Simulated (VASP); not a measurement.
# ScH2 in VASP: single point with r2SCAN

Aim: the single point of ScH2 with r2SCAN.

All numbers are computed with VASP 6.6.1; they aren't measurements. Logs are shortened: lines on timing, memory, paths and dates and some standing lists are left out, and cuts for length are marked.

## 1. The cell of the first run

The cell holds a slab with vacuum, 3 atoms: a = 3.340 Å, b = 3.344 Å, c = 19.054 Å, α = 90.00°, β = 90.00°, γ = 60.00°.

## 2. Single point, r2SCAN

File POSCAR:

```
ScH2
1.0
   -3.3402900000      0.0000000000      0.0000000000
   -1.6717580000      2.8957070000      0.0000000000
    0.0000000000      0.0000000000    -19.0540987200
Sc H
1 2
Direct
    0.9523680000      0.9559220000      0.5539017500
    0.6058600000      0.6268110000      0.5175711500
    0.9449850000      0.9559030000      0.4460982400
```

File INCAR.step1:

```
SYSTEM = ScH2
ALGO = Normal
DIPOL = 0.5 0.5 0.506
EDIFF = 1E-5
ENCUT = 440
GGA = PE
GGA_COMPAT = .FALSE.
IDIPOL = 3
ISMEAR = -1
LASPH = .TRUE.
LCHARG = .FALSE.
LDIPOL = .TRUE.
LREAL = .FALSE.
LWAVE = .TRUE.
NBANDS = 14
NELM = 120
NELMDL = -8
PREC = Accurate
SIGMA = 0.1
```

File INCAR.step2:

```
SYSTEM = ScH2
ALGO = Normal
DIPOL = 0.5 0.5 0.506
EDIFF = 1E-6
ENCUT = 440
GGA_COMPAT = .FALSE.
IDIPOL = 3
ISIF = 2
ISMEAR = -1
ISTART = 1
LASPH = .TRUE.
LCHARG = .FALSE.
LDIPOL = .TRUE.
LMIXTAU = .TRUE.
LREAL = .FALSE.
LWAVE = .FALSE.
METAGGA = R2SCAN
NBANDS = 14
NELM = 120
PREC = Accurate
SIGMA = 0.1
```

File KPOINTS:

```
k-points
0
G
  6 6 1
  0 0 0
```

Potentials or basis: VASP PAW PBE potentials, release 64 (Sc_sv, H).

Started as:

```bash
> cat potpaw_PBE.64/Sc_sv/POTCAR potpaw_PBE.64/H/POTCAR > POTCAR
> cp INCAR.step1 INCAR
> mpirun -np 1 vasp_std > vasp.out
> cp INCAR.step2 INCAR
> mpirun -np 1 vasp_std > vasp.out
```

OUTCAR:

```text
SYSTEM = ScH2
   EDIFF = 1E-6
   ENCUT = 440
   ISIF = 2
   ISMEAR = -1
   ISTART = 1
   LASPH = .TRUE.
   LREAL = .FALSE.
   METAGGA = R2SCAN
   NELM = 120
   PREC = Accurate

 ion  position               nearest neighbor table
   1  0.952  0.956  0.554-   2 2.01   3 2.05   2 2.06   2 2.07
   2  0.606  0.627  0.518-   1 2.01   1 2.06   1 2.07
   3  0.945  0.956  0.446-   1 2.05

  LATTYP: Found a simple monoclinic cell.
 ALAT       =     3.3402900000
 B/A-ratio  =     5.7043246904
 C/A-ratio  =     1.0005188321
 COS(beta)  =    -0.4992580767

  Lattice vectors:

 A1 = (  -3.3402900000,   0.0000000000,   0.0000000000)
 A2 = (   0.0000000000,   0.0000000000,  19.0540987200)
 A3 = (   1.6685320000,   2.8957070000,   0.0000000000)

Analysis of symmetry for initial positions (statically):
=====================================================================
 Subroutine PRICEL returns:
 Original cell was already a primitive cell.

 Routine SETGRP: Setting up the symmetry group for a
 simple monoclinic supercell.

 Subroutine GETGRP returns: Found  1 space group operations
 (whereof  1 operations were pure point group operations)
 out of a pool of  4 trial point group operations.

The static configuration has the point symmetry C_1 .

Analysis of symmetry for dynamics (positions and initial velocities):
=====================================================================
 Subroutine PRICEL returns:
 Original cell was already a primitive cell.

 Routine SETGRP: Setting up the symmetry group for a
 simple monoclinic supercell.

 Subroutine GETGRP returns: Found  1 space group operations
 (whereof  1 operations were pure point group operations)
 out of a pool of  4 trial point group operations.

The dynamic configuration has the point symmetry C_1 .

 Subroutine INISYM returns: Found  1 space group operations
 (whereof  1 operations are pure point group operations),
 and found     1 'primitive' translations

----------------------------------------------------------------------------------------

                                     Primitive cell

  volume of cell :     184.3008

  direct lattice vectors                    reciprocal lattice vectors
    -3.340290000  0.000000000  0.000000000    -0.299375204 -0.172836165  0.000000000
    -1.671758000  2.895707000  0.000000000     0.000000000  0.345338807  0.000000000
     0.000000000  0.000000000-19.054098720     0.000000000  0.000000000 -0.052482146

  length of vectors
     3.340290000  3.343634825 19.054098720     0.345684614  0.345338807  0.052482146

  position of ions in fractional coordinates (direct lattice)
     0.952368000  0.955922000  0.553901750
     0.605860000  0.626811000  0.517571150
     0.944985000  0.955903000  0.446098240

  ion indices of the primitive-cell ions
   primitive index   ion index
                 1           1
                 2           2
                 3           3

----------------------------------------------------------------------------------------

 KPOINTS: k-points

Automatic generation of k-mesh.
 Grid dimensions read from file:
 generate k-points for:    6    6    1

 Generating k-lattice:

  Cartesian coordinates                     Fractional coordinates (reciprocal lattice)
    -0.049895867 -0.028806027  0.000000000     0.166666667  0.000000000  0.000000000
     0.000000000  0.057556468  0.000000000     0.000000000  0.166666667  0.000000000
     0.000000000  0.000000000 -0.052482146     0.000000000  0.000000000  1.000000000

  Length of vectors
     0.057614102  0.057556468  0.052482146

  Shift w.r.t. Gamma in fractional coordinates (k-lattice)
     0.000000000  0.000000000  0.000000000

 Subroutine IBZKPT returns following result:
 ===========================================

 Found     20 irreducible k-points:

 Following reciprocal coordinates:
            Coordinates               Weight
  0.000000  0.000000  0.000000      1.000000
  0.166667 -0.000000  0.000000      2.000000
  0.333333  0.000000  0.000000      2.000000
  0.500000  0.000000  0.000000      1.000000
  0.000000  0.166667  0.000000      2.000000
  0.166667  0.166667  0.000000      2.000000
[... 12 lines left out ...]
  0.333333  0.500000  0.000000      2.000000
  0.500000  0.500000  0.000000      1.000000
   k-points           NKPTS =     20   k-points in BZ     NKDIM =     20   number of bands    NBANDS=     14
   number of dos      NEDOS =    301   number of ions     NIONS =      3
   total plane-waves  NPLWV =  80640
   dimension x,y,z NGX =    24 NGY =   24 NGZ =  140
   dimension x,y,z NGXF=    48 NGYF=   48 NGZF=  280
   ions per type =               1   2
   NGX,Y,Z   is equivalent  to a cutoff of  11.94, 11.93, 12.21 a.u.
   NGXF,Y,Z  is equivalent  to a cutoff of  23.89, 23.87, 24.43 a.u.
 SYSTEM =  ScH2
   PREC   = accura    normal or accurate (medium, high low for compatibility)
   ISTART =      1    job   : 0-new  1-cont  2-samecut
   ICHARG =      0    charge: 1-file 2-atom 10-const
   ISPIN  =      1    spin polarized calculation?
   LNONCOLLINEAR =      F non collinear calculations
   LSORBIT =      F    spin-orbit coupling
   LASPH  =      T    aspherical Exc in radial PAW
   ENCUT  =  440.0 eV  32.34 Ry    5.69 a.u.   5.71  5.72 32.59*2*pi/ulx,y,z
   NELM   =    120;   NELMIN=  2; NELMDL=  0     # of ELM steps
   EDIFF  = 0.1E-05   stopping-criterion for ELM
   LREAL  =      F    real-space projection
   EDIFFG = 0.1E-04   stopping-criterion for IOM
   NSW    =      0    number of steps for IOM
   IBRION =     -1    ionic relax: 0-MD 1-quasi-New 2-CG
   NFREE  =      0    steps in history (QN), initial steepest desc. (CG)
   ISIF   =      2    stress and relaxation
   ISYM   =      2    0-nonsym 1-usesym 2-fastsym
   POTIM  = 0.5000    time-step for ionic-motion
   TEBEG  =    0.0;   TEEND  =   0.0 temperature during run
   PSTRESS=    0.0 pullay stress
   NELECT =      13.0000    total number of electrons
   NUPDOWN=      -1.0000    fix difference up-down
   EMIN   =  10.00;   EMAX   =-10.00  energy-range for DOS
   EFERMI =   0.00;   METHOD = LEGACY
   ISMEAR =    -1;   SIGMA  =   0.10  broadening in eV -4-tet -1-fermi 0-gaus
   EFERMI_NEDOS =   21; number of points for ismear=-14 and -15
   IALGO  =     38    algorithm
   IMIX   =      4    mixing-type and parameters
     AMIX     =   0.40;   BMIX     =  1.00
     AMIX_MAG =   1.60;   BMIX_MAG =  1.00
  volume/ion in A,a.u.               =      61.43       414.57
  Fermi-wavevector in a.u.,A,eV,Ry     =   0.676415  1.278240  6.225181  0.457538
  Thomas-Fermi vector in A             =   1.753722
   LORBIT       =      0    0 simple, 1 ext, 2 COOP (PROOUT), +10 PAW based schemes
   METAGGA = R2SCAN    functional components
   LHFCALC =     F    Hartree Fock is set to
   AEXX    =    0.0000 exact exchange contribution
   IVDW    =     0    specifies the selected vdW correction
   LEPSILON=     F    determine dielectric tensor
   LRPA    =     F    only Hartree local field effects (RPA)
 non-spin polarized calculation
  energy-cutoff  :      440.00
  volume of cell :      184.30
 maximum number of plane-waves:      3896
   NGX = 11   NGY = 11   NGZ = 65

 number of electron      12.9999998 magnetization

 dipolmoment           0.000000      0.000000      0.162534 electrons x Angstroem

 Free energy of the ion-electron system (eV)
  ---------------------------------------------------
  ext. energy  EPLUGINS =         0.00000000
  ---------------------------------------------------
  free energy    TOTEN  =       -16.53579697 eV

  energy without entropy =      -16.45854705  energy(sigma->0) =      -16.49717201

 E-fermi :  -4.5238     XC(G=0):  -2.6147

 val. band max:       -4.6345248334   @ k =   0.0000   0.0000   0.0000
 cond. band min:      -4.3398057957   @ k =   0.5000   0.1667   0.0000
 fundamental gap:      0.2947190377
 Fermi energy:        -4.5237830977

 k-point     1 :       0.0000    0.0000    0.0000
  band No.  band energies     occupation
      1     -56.3064      2.00000
      2     -33.8968      2.00000
      3     -33.8811      2.00000
      4     -33.8337      2.00000
      5     -10.5744      2.00000
      6      -5.9919      2.00000
      7      -4.6345      1.50329
      8      -2.9812      0.00000
      9      -2.9749      0.00000
     10      -1.2598      0.00000
     11      -1.2567      0.00000
     12      -0.1543      0.00000
     13      -0.0190      0.00000
     14       1.4929      0.00000

 k-point     2 :       0.1667   -0.0000    0.0000
  band No.  band energies     occupation
      1     -56.2983      2.00000
      2     -33.9501      2.00000
      3     -33.9119      2.00000
      4     -33.8244      2.00000
      5     -10.1107      2.00000
      6      -5.7027      1.99998
      7      -4.6952      1.69467
      8      -3.3827      0.00002
      9      -2.5652      0.00000
     10      -1.5472      0.00000
     11      -1.3634      0.00000
     12       0.2969      0.00000
     13       0.7537      0.00000
     14       2.0487      0.00000

 k-point     3 :       0.3333    0.0000    0.0000
  band No.  band energies     occupation
      1     -56.2820      2.00000
      2     -34.0855      2.00000
      3     -33.9420      2.00000
      4     -33.8055      2.00000
      5      -9.1379      2.00000
      6      -5.1850      1.99732
      7      -4.7367      1.78741
      8      -3.6136      0.00022
      9      -1.7032      0.00000
     10      -1.4870      0.00000
     11      -1.4152      0.00000
     12       0.9965      0.00000
     13       2.1968      0.00000
     14       3.3308      0.00000
[... 256 lines left out ...]
 k-point    19 :       0.3333    0.5000    0.0000
  band No.  band energies     occupation
      1     -56.2741      2.00000
      2     -34.1278      2.00000
      3     -33.9785      2.00000
      4     -33.7964      2.00000
      5      -8.6937      2.00000
      6      -4.9692      1.97701
      7      -4.3158      0.22205
      8      -3.6346      0.00027
      9      -2.1824      0.00000
     10      -1.0266      0.00000
     11      -0.6514      0.00000
     12       1.1856      0.00000
     13       2.7144      0.00000
     14       3.4312      0.00000

 k-point    20 :       0.5000    0.5000    0.0000
  band No.  band energies     occupation
      1     -56.2741      2.00000
      2     -34.1611      2.00000
      3     -33.9441      2.00000
      4     -33.7964      2.00000
      5      -8.7182      2.00000
      6      -4.9382      1.96878
      7      -4.2340      0.10453
      8      -3.8851      0.00336
      9      -1.7171      0.00000
     10      -1.1636      0.00000
     11      -0.8493      0.00000
     12       1.0179      0.00000
     13       2.5800      0.00000
     14       3.7686      0.00000

------------------------ aborting loop because EDIFF is reached ----------------------------------------

 vacuum level on the upper side and lower side of the slab       (xc-potential included)        -1.471         1.457

  FORCE on cell =-STRESS in cart. coord.  units (eV):
  Direction    XX          YY          ZZ          XY          YZ          ZX
  --------------------------------------------------------------------------------------
  -------------------------------------------------------------------------------------
  Total        0.5009993      0.4004899     -3.5596684      0.1247427     -0.0433614     -0.1070379
  in kB        4.3553247      3.4815684    -30.9451734      1.0844224     -0.3769524     -0.9305100
  external PRESSURE =      -7.7027601 kB  Pullay stress =       0.0000000 kB

 VOLUME and BASIS-vectors are now :
 -----------------------------------------------------------------------------
  energy-cutoff  :      440.00
  volume of cell :      184.30
      direct lattice vectors                 reciprocal lattice vectors
    -3.340290000  0.000000000  0.000000000    -0.299375204 -0.172836165  0.000000000
    -1.671758000  2.895707000  0.000000000     0.000000000  0.345338807  0.000000000
     0.000000000  0.000000000-19.054098720     0.000000000  0.000000000 -0.052482146

 POSITION                                       TOTAL-FORCE (eV/Angst)
 -----------------------------------------------------------------------------------
     -4.77926      2.76807    -10.55410         0.148820      0.056651      2.071139
     -3.07162      1.81506     -9.86185        -0.146007     -0.054225     -0.556373
     -4.75456      2.76802     -8.50000        -0.002812     -0.002427     -1.514766
 -----------------------------------------------------------------------------------
    total drift:                               -0.000599     -0.001062     -0.000699

  FREE ENERGIE OF THE ION-ELECTRON SYSTEM (eV)
  ---------------------------------------------------
  free  energy   TOTEN  =       -16.5357969700 eV

  energy  without entropy=      -16.4585470526  energy(sigma->0) =      -16.49717201

 vacuum level on the upper side and lower side of the slab        -0.018         2.997
```

Wall time 3.9 min (1 thread of Intel Xeon 8481C, shared host); peak memory 0.3 GiB.

What came out:

```
Free energy            : -16.5358 eV
Largest force          : 2.077 eV/Å
Band gap on the k mesh : zero (an odd number of electrons rules out a gap without spin polarisation)
```

Forces on the atoms (eV/Å):
```
Sc   0.149  0.057  2.071
H   -0.146 -0.054 -0.556
H   -0.003 -0.002 -1.515
```

Caveat: the k points lie up to 0.36 Å⁻¹ apart, too coarse for converged energies and pressures of a metal; the PAW data sets were made with another functional, which shifts forces and pressure a little; an odd number of electrons without spin polarisation forces a metal; a magnetic or distorted state may lie lower.

The gap in the log of VASP goes by the Fermi energy; the results here count the filled bands.